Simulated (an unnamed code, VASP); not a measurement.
**One calculation of GaMo, two programs**

File INCAR:

```
ALGO     = Fast           # electronic algorithm
EDIFF    = 1E-6           # SCF threshold, eV
EDIFFG   = -0.08          # ionic threshold
ENCUT    = 600            # plane-wave cutoff, eV
GGA      = PE             # functional
IBRION   = 2              # ionic algorithm
ISIF     = 3              # what is computed and relaxed
ISMEAR   = 0              # smearing method
LASPH    = T              # aspherical terms in the spheres
LCHARG   = F              # write CHGCAR
LREAL    = F              # projectors in reciprocal space
LWAVE    = F              # write WAVECAR
NELM     = 100            # most SCF steps
NSW      = 36             # ionic steps
PREC     = Accurate       # precision mode
SIGMA    = 0.2            # smearing width, eV
```

Contents of KPOINTS:

```
k-points
0
Gamma
  7 7 7
```

POSCAR

```
GaMo
1.0
    0.0000000000      2.4546527600      2.4546527600
    2.4546527600      0.0000000000      2.4546527600
    2.4546527600      2.4546527600      0.0000000000
Ga Mo
1 1
Direct
    0.7500000000      0.7500000000      0.7500000000
    0.0000000000      0.0000000000      0.0000000000
```

Input for the unnamed code:

```yaml
crystal:
  lattice:
    - [0.0, 2.45465276, 2.45465276]
    - [2.45465276, 0.0, 2.45465276]
    - [2.45465276, 2.45465276, 0.0]
  atoms:
    - { symbol: Ga, position: [0.75, 0.75, 0.75] }
    - { symbol: Mo, position: [0.0, 0.0, 0.0] }
basis:
  ecutwfc: 420
kpoints:
  mp_grid: { grid: [7, 7, 7] }
hamiltonian:
  xc: pbe
scf:
  occupations: { method: gaussian, width: 0.2 }
  lower_state_search: "off"
output:
  forces: true
  stress: true
  eigenvalues: true
relax:
  adjacent_minimum: "off"
  f_tol: 0.08
  max_steps: 16
  cell: { stress_tol: 0.8 }
```

Change from the starting cell: species swapped into the BN type (F-43m, No. 216).

Alike in both runs: task relaxation of cell and atoms; functional PBE; k mesh 7 × 7 × 7; occupations gaussian, width 0.2 eV; no spin polarisation.

```csv
,VASP,unnamed code
version,VASP 6.6.1,unnamed code
potentials or method,"VASP PAW PBE potentials, release 64 (Ga_d, Mo_sv), cutoff 600 eV","scalar-relativistic, plane waves, PAW"
valence electrons in the cell,27,27
```

```tsv
	VASP	unnamed code	unnamed code less VASP
gap on the k mesh at the Fermi level, each at its own relaxed structure (eV)	none	none	-
relaxed volume (Å³/atom)	23.26	23.01	-0.254
relaxed cell length with the largest relative difference (Å)	4.037	4.022	-0.0148
```

A gap of «none» marks a metal or a gap that the smearing closes.

Noted on VASP's run: the volume moved by over 15 %.

Cost of the runs:

|  | unnamed code | VASP |
| --- | --- | --- |
| wall time | 34 s | not given |
| run on | 1 thread | 1 core |
| processor | Intel Xeon at 2.5 GHz (Skylake/Cascade Lake) | AMD EPYC 9R45 (Zen 5) |
| launch command | `dft run input.yaml --threads 1 --pin off --max-ram 2560MiB --backend cpu --events-out ev --progress --plain --runs-dir out` | `mpirun -np 1 vasp_std > vasp.out` |

Each time is that of a single run on a host shared with other jobs, which can slow it. The unnamed code's time covers its whole relaxation, of 8 steps. The unnamed code was a development build.
